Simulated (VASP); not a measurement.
# In2GeS2 (I4/mmm) in VASP: further runs

In2GeS2 is run at these levels: PBE; tasks: relaxation of cell and atoms, single point.

All numbers are computed with VASP 6.6.1; they aren't measurements. Logs are shortened: lines on timing, memory, paths and dates and some standing lists are left out, and cuts for length are marked.

**1. The cell of the first run**

It takes space group I4/mmm (No. 139, tetragonal). The conventional cell has a = 5.240 Å, b = 5.240 Å, c = 8.732 Å, α = 90.00°, β = 90.00°, γ = 90.00°. In (site symmetry 4mm) has 4 S at 2.74 Å and 1 In at 2.79 Å and 1 Ge at 2.97 Å within 3.6 Å. Within 4.0 Å of Ge (site symmetry 4/mmm) lie 10 In at 2.97 to 3.96 Å and 8 S at 3.41 Å. S (site symmetry -4m2) has 4 In at 2.74 Å and 4 Ge at 3.41 Å and 4 S at 3.71 Å within 3.8 Å.

The cell was generated, and may not be a known phase.

**2. Relaxation of cell and atoms, PBE**

INCAR reads:

```
PREC = Accurate ; ENCUT = 600
EDIFF = 1E-7 ; ISMEAR = 0
SIGMA = 0.1 ; LREAL = F
LASPH = T ; NELM = 60
ALGO = Normal ; ISIF = 3
LWAVE = F ; LCHARG = F
GGA = PE ; IBRION = 2
NSW = 90 ; EDIFFG = -0.04
```

KPOINTS reads:

```
regular mesh
0
Gamma
  6 6 6
```

POSCAR reads:

```
In2GeS2
1.0
   -2.6201401395      2.6201401395      4.3661289255
    2.6201401395     -2.6201401395      4.3661289255
    2.6201401395      2.6201401395     -4.3661289255
In Ge S
2 1 2
Direct
    0.8401629789      0.8401629789      0.0000000000
    0.1598370211      0.1598370211      0.0000000000
    0.5000000000      0.5000000000      0.0000000000
    0.7500000000      0.2500000000      0.5000000000
    0.2500000000      0.7500000000      0.5000000000
```

Potentials or basis: VASP PAW PBE potentials, release 64 (In_d, Ge_d, S).

On the command line:

```bash
> cat potpaw_PBE.64/In_d/POTCAR potpaw_PBE.64/Ge_d/POTCAR potpaw_PBE.64/S/POTCAR > POTCAR
> mpirun -np 1 vasp_std > vasp.out
```

OUTCAR:

```text
PREC = Accurate
   ENCUT = 600
   EDIFF = 1E-7
   ISMEAR = 0
   LREAL = F
   LASPH = T
   NELM = 60
   ISIF = 3
   GGA = PE
   IBRION = 2
   NSW = 90
   EDIFFG = -0.04

 ion  position               nearest neighbor table
   1  0.840  0.840  0.000-   4 2.74   5 2.74   4 2.74   5 2.74   2 2.79   3 2.97
   2  0.160  0.160  0.000-   4 2.74   5 2.74   4 2.74   5 2.74   1 2.79   3 2.97
   3  0.500  0.500  0.000-   1 2.97   2 2.97
   4  0.750  0.250  0.500-   2 2.74   1 2.74   1 2.74   2 2.74
   5  0.250  0.750  0.500-   2 2.74   1 2.74   1 2.74   2 2.74

  LATTYP: Found a body centered tetragonal cell.
 ALAT       =     5.2402802790
 C/A-ratio  =     1.6663722904

  Lattice vectors:

 A1 = (  -2.6201401395,   2.6201401395,   4.3661289255)
 A2 = (   2.6201401395,  -2.6201401395,   4.3661289255)
 A3 = (   2.6201401395,   2.6201401395,  -4.3661289255)

Analysis of symmetry for initial positions (statically):
=====================================================================
 Subroutine PRICEL returns:
 Original cell was already a primitive cell.

 Routine SETGRP: Setting up the symmetry group for a
 body centered tetragonal supercell.

 Subroutine GETGRP returns: Found 16 space group operations
 (whereof 16 operations were pure point group operations)
 out of a pool of 16 trial point group operations.

The static configuration has the point symmetry D_4h.

Analysis of symmetry for dynamics (positions and initial velocities):
=====================================================================
 Subroutine PRICEL returns:
 Original cell was already a primitive cell.

 Routine SETGRP: Setting up the symmetry group for a
 body centered tetragonal supercell.

 Subroutine GETGRP returns: Found 16 space group operations
 (whereof 16 operations were pure point group operations)
 out of a pool of 16 trial point group operations.

The dynamic configuration has the point symmetry D_4h.

 Subroutine INISYM returns: Found 16 space group operations
 (whereof 16 operations are pure point group operations),
 and found     1 'primitive' translations

----------------------------------------------------------------------------------------

                                     Primitive cell

  volume of cell :     119.8962

  direct lattice vectors                    reciprocal lattice vectors
    -2.620140140  2.620140140  4.366128925     0.000000000  0.190829488  0.114517919
[... 102 lines left out ...]
   PSTRESS=    0.0 pullay stress
   NELECT =      52.0000    total number of electrons
   NUPDOWN=      -1.0000    fix difference up-down
   EMIN   =  10.00;   EMAX   =-10.00  energy-range for DOS
   EFERMI =   0.00;   METHOD = LEGACY
   ISMEAR =     0;   SIGMA  =   0.10  broadening in eV -4-tet -1-fermi 0-gaus
   EFERMI_NEDOS =   21; number of points for ismear=-14 and -15
   IALGO  =     38    algorithm
   IMIX   =      4    mixing-type and parameters
     AMIX     =   0.40;   BMIX     =  1.00
     AMIX_MAG =   1.60;   BMIX_MAG =  1.00
  volume/ion in A,a.u.               =      23.98       161.82
  Fermi-wavevector in a.u.,A,eV,Ry     =   1.239198  2.341745 20.893270  1.535612
  Thomas-Fermi vector in A             =   2.373691
   LORBIT       =      0    0 simple, 1 ext, 2 COOP (PROOUT), +10 PAW based schemes
   GGA     = PE    functional components
   LHFCALC =     F    Hartree Fock is set to
   AEXX    =    0.0000 exact exchange contribution
   IVDW    =     0    specifies the selected vdW correction
   LEPSILON=     F    determine dielectric tensor
   LRPA    =     F    only Hartree local field effects (RPA)
 conjugate gradient relaxation of ions
 non-spin polarized calculation
 Gauss-broadening in eV      SIGMA  =   0.10
  energy-cutoff  :      600.00
  volume of cell :      119.90
 maximum number of plane-waves:      4030
 NGX is ok and might be reduce to    48

--------------------------------------- Ionic step        1  -------------------------------------------

 number of electron      52.0000005 magnetization

 Free energy of the ion-electron system (eV)
  ---------------------------------------------------
  ext. energy  EPLUGINS =         0.00000000
  ---------------------------------------------------
  free energy    TOTEN  =       -17.55897857 eV

  energy without entropy =      -17.54430683  energy(sigma->0) =      -17.55164270

------------------------ aborting loop because EDIFF is reached ----------------------------------------

  FORCE on cell =-STRESS in cart. coord.  units (eV):
  Direction    XX          YY          ZZ          XY          YZ          ZX
  --------------------------------------------------------------------------------------
  -------------------------------------------------------------------------------------
  Total       -0.0168901     -0.0168901     -0.3130243      0.0000000      0.0000000      0.0000000
  in kB       -0.2257029     -0.2257029     -4.1829530      0.0000000      0.0000000      0.0000000
  external PRESSURE =      -1.5447862 kB  Pullay stress =       0.0000000 kB
[... 143 lines left out ...]
--------------------------------------- Ionic step        5  -------------------------------------------

 number of electron      52.0000007 magnetization

 Free energy of the ion-electron system (eV)
  ---------------------------------------------------
  ext. energy  EPLUGINS =         0.00000000
  ---------------------------------------------------
  free energy    TOTEN  =       -17.56545119 eV

  energy without entropy =      -17.54986469  energy(sigma->0) =      -17.55765794

 E-fermi :   5.8243     XC(G=0):  -9.7873

 val. band max:        5.8081323251   @ k =   0.3333   0.1667   0.0000
 cond. band min:       5.8434985550   @ k =   0.5000  -0.0000   0.0000
 fundamental gap:      0.0353662299
 Fermi energy:         5.8242869780

 k-point     1 :       0.0000    0.0000    0.0000
  band No.  band energies     occupation
      1     -19.8056      2.00000
      2     -19.8026      2.00000
      3     -19.6995      2.00000
      4     -19.6995      2.00000
      5     -19.6764      2.00000
      6      -9.1778      2.00000
[... 805 lines left out ...]
     30       9.9090      0.00000
     31      10.0681      0.00000

 [... further k-points ...]

------------------------ aborting loop because EDIFF is reached ----------------------------------------

  FORCE on cell =-STRESS in cart. coord.  units (eV):
  Direction    XX          YY          ZZ          XY          YZ          ZX
  --------------------------------------------------------------------------------------
  -------------------------------------------------------------------------------------
  Total        0.0150785      0.0150785     -0.0167062      0.0000000      0.0000000      0.0000000
  in kB        0.2012520      0.2012520     -0.2229770      0.0000000      0.0000000      0.0000000
  external PRESSURE =       0.0598423 kB  Pullay stress =       0.0000000 kB
[... 20 lines left out ...]
  FREE ENERGIE OF THE ION-ELECTRON SYSTEM (eV)
  ---------------------------------------------------
  free  energy   TOTEN  =       -17.5654511853 eV

  energy  without entropy=      -17.5498646943  energy(sigma->0) =      -17.55765794

 reached required accuracy - stopping structural energy minimisation
```

OSZICAR:

```text
N       E                     dE             d eps       ncg     rms          rms(c)
DAV:   1     0.531595508673E+03    0.53160E+03   -0.27178E+04  2103   0.302E+03
[... 48 lines left out ...]
DAV:   3    -0.175663720399E+02    0.14191E-01   -0.26151E-02  2724   0.190E+00    0.309E-01
DAV:   4    -0.175654626120E+02    0.90943E-03   -0.51363E-03  2562   0.538E-01    0.129E-01
DAV:   5    -0.175654532783E+02    0.93338E-05   -0.37324E-04  2558   0.148E-01    0.827E-02
DAV:   6    -0.175654500739E+02    0.32044E-05   -0.42657E-05  2729   0.451E-02    0.145E-02
DAV:   7    -0.175654508755E+02   -0.80158E-06   -0.66877E-06  2483   0.229E-02    0.126E-02
DAV:   8    -0.175654511184E+02   -0.24292E-06   -0.41233E-07  1814   0.439E-03    0.751E-03
DAV:   9    -0.175654511853E+02   -0.66939E-07   -0.13580E-07  1224   0.234E-03
   5 F= -.17565451E+02 E0= -.17557658E+02  d E =-.306024E-02
```

Run time: 12 min. Hardware: 1 thread of Intel Xeon Platinum 8259CL at 2.50GHz (Skylake/Cascade Lake), shared host; peak memory 0.42 GiB.

What came out:

| Property | Result |
| --- | --- |
| Free energy | -17.5655 eV |
| Relaxed volume | 24.01 Å³/atom |
| Relaxed cell | a = 5.698 Å, b = 5.698 Å, c = 5.698 Å, α = 124.78°, β = 124.78°, γ = 81.90° |
| Space group after relaxing (to 0.1 Å) | I4/mmm (No. 139) |
| Energy gained by relaxing | 1.3 meV/atom |
| Ionic steps | 5 |
| Pressure after relaxing | 0.0 GPa |
| Largest force after relaxing | 0.040 eV/Å |
| Band gap on the k mesh | zero (bands 26 and 27 overlap by 1.00 eV) |

Forces on the atoms (eV/Å):
```
In   0.000  0.000  0.040
In   0.000  0.000 -0.040
Ge   0.000  0.000  0.000
S    0.000  0.000  0.000
S    0.000  0.000  0.000
```

The path:
```
step  energy change (eV)  largest force (eV/Å)  pressure (GPa)  volume (Å³)
   1              0.0000                0.1461           -0.15       119.90
   2             -0.0023                0.0832            0.06       119.50
   3             -0.0034                0.0013            0.35       118.98
   4             -0.0050                0.0082            0.26       119.27
   5             -0.0065                0.0396            0.01       120.04
```

Final structure:
```
In Ge S
1.0
    -2.64070    2.64070    4.30359
     2.64070   -2.64070    4.30359
     2.64070    2.64070   -4.30359
In Ge S
2 1 2
Direct
  0.83640 0.83640 0.00000
  0.16360 0.16360 0.00000
  0.50000 0.50000 0.00000
  0.75000 0.25000 0.50000
  0.25000 0.75000 0.50000
```

Caveat: spin-orbit coupling is left out, which moves the levels of the heavy elements.

**3. Single point, PBE**

This run uses another cell than the first one, of 24.05 Å³/atom.

INCAR reads:

```
ALGO     = Normal         # electronic algorithm
EDIFF    = 1E-6           # SCF threshold, eV
ENCUT    = 520            # plane-wave cutoff, eV
GGA      = PE             # functional
ISIF     = 2              # what is computed and relaxed
ISMEAR   = 0              # smearing method
LASPH    = T              # aspherical terms in the spheres
LCHARG   = F              # write CHGCAR
LREAL    = F              # projectors in reciprocal space
LWAVE    = F              # write WAVECAR
NBANDS   = 34             # bands
NELM     = 60             # most SCF steps
PREC     = Accurate       # precision mode
SIGMA    = 0.1            # smearing width, eV
```

KPOINTS reads:

```
k-points
0
Gamma
  10 10 10
```

POSCAR reads:

```
In2GeS2
1.0
   -2.6494153898      2.6494153898      4.2820491009
    2.6494153898     -2.6494153898      4.2820491009
    2.6494153898      2.6494153898     -4.2820491009
In Ge S
2 1 2
Direct
    0.8359799893      0.8359799893      0.0000000000
    0.1640200107      0.1640200107      0.0000000000
    0.5000000000      0.5000000000      0.0000000000
    0.7500000000      0.2500000000      0.5000000000
    0.2500000000      0.7500000000      0.5000000000
```

Potentials or basis: VASP PAW PBE potentials, release 64 (In_d, Ge_d, S).

On the command line:

```bash
> cat potpaw_PBE.64/In_d/POTCAR potpaw_PBE.64/Ge_d/POTCAR potpaw_PBE.64/S/POTCAR > POTCAR
> mpirun -np 1 vasp_std > vasp.out
```

Run time: 10 min. Hardware: 1 thread of Intel Xeon Platinum 8259CL at 2.50GHz (Skylake/Cascade Lake), shared host; peak memory 0.52 GiB.

The run converged. Its results:

| Quantity | Value |
| --- | --- |
| Free energy | -17.5567 eV |
| Pressure | 0.0 GPa |
| Largest force | 0.003 eV/Å |
| Band gap on the k mesh | zero (bands 26 and 27 overlap by 1.05 eV) |

Forces in eV/Å, atoms in the order of the input:
```
In   0.000  0.000  0.003
In   0.000  0.000 -0.003
Ge   0.000  0.000  0.000
S    0.000  0.000  0.000
S    0.000  0.000  0.000
```

Levels at points of the mesh, in eV from the Fermi level:
```csv
k point,band 22,band 23,band 24,band 25,band 26,band 27,band 28,band 29,band 30,band 31
"(0.00, 0.00, 0.00)",-3.82,-3.20,-2.91,-2.91,-2.65,-0.54,-0.54,0.99,3.22,4.40
"(0.50, 0.00, 0.00)",-4.04,-3.93,-2.42,-1.16,0.01,0.48,0.86,1.09,3.24,3.52
"(0.50, 0.50, 0.00)",-2.34,-1.74,-1.65,-1.37,-0.75,0.42,1.43,2.54,3.15,3.59
"(0.50, 0.50, 0.50)",-2.88,-2.59,-2.59,-1.70,-0.87,1.12,1.12,2.36,2.49,5.18
```

Caveat: spin-orbit coupling is left out, which moves the levels of the heavy elements.

The gap in the log of VASP goes by the Fermi energy; the results here count the filled bands.